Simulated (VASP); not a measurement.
Write the native input for VASP 6.6.1 that does the following.

```
Task                   : single point
Functional             : PBEsol
Potentials or basis    : VASP PAW PBE potentials, release 64 (Sn_d, Mn_pv)
Cutoff                 : 520 eV
k mesh                 : 10 × 10 × 10
Occupations            : gaussian, width 0.1 eV
Spin                   : no spin polarisation
Dipole correction      : no
Further INCAR settings : ALGO = Fast; EDIFF = 1e-06; NBANDS = 36
```

The structure of MnSn3 lies in POSCAR:

```
MnSn3
1.0
    4.5142541880      0.0000000000      0.0000000000
    0.0000000000      4.5142541880      0.0000000000
    0.0000000000      0.0000000000      4.5142541880
Sn Mn
3 1
Direct
    0.0000000000      0.5000000000      0.5000000000
    0.5000000000      0.0000000000      0.5000000000
    0.5000000000      0.5000000000      0.0000000000
    0.0000000000      0.0000000000      0.0000000000
```

One way to write it, as run:

INCAR

```
PREC     = Accurate       # precision mode
ENCUT    = 520            # plane-wave cutoff, eV
EDIFF    = 1E-6           # SCF threshold, eV
ISMEAR   = 0              # smearing method
SIGMA    = 0.1            # smearing width, eV
LREAL    = False          # projectors in reciprocal space
LASPH    = True           # aspherical terms in the spheres
NELM     = 80             # most SCF steps
ALGO     = Fast           # electronic algorithm
ISIF     = 2              # what is computed and relaxed
LWAVE    = False          # write WAVECAR
LCHARG   = False          # write CHGCAR
GGA      = PS             # functional
NBANDS   = 36             # bands
```

KPOINTS

```
regular mesh
0
Gamma
  10 10 10
```

Potentials or basis: VASP PAW PBE potentials, release 64 (Sn_d, Mn_pv).

Run with:

```console
$ cat potpaw_PBE.64/Sn_d/POTCAR potpaw_PBE.64/Mn_pv/POTCAR > POTCAR
$ mpirun -np 1 vasp_std > vasp.out
```

It gave:

* Pressure: -6.6 GPa
* Band gap on the k mesh: zero (an odd number of electrons rules out a gap without spin polarisation)

Caveat: the cell stands under tension; the PAW data sets were made with another functional, which shifts forces and pressure a little; spin-orbit coupling is left out, which moves the levels of the heavy elements; the run has no spin polarisation.

Run time: 120 s on 1 thread of Intel(R) Xeon(R) 6975P-C (Granite Rapids), with other jobs on the host, peak memory 0.3 GiB.
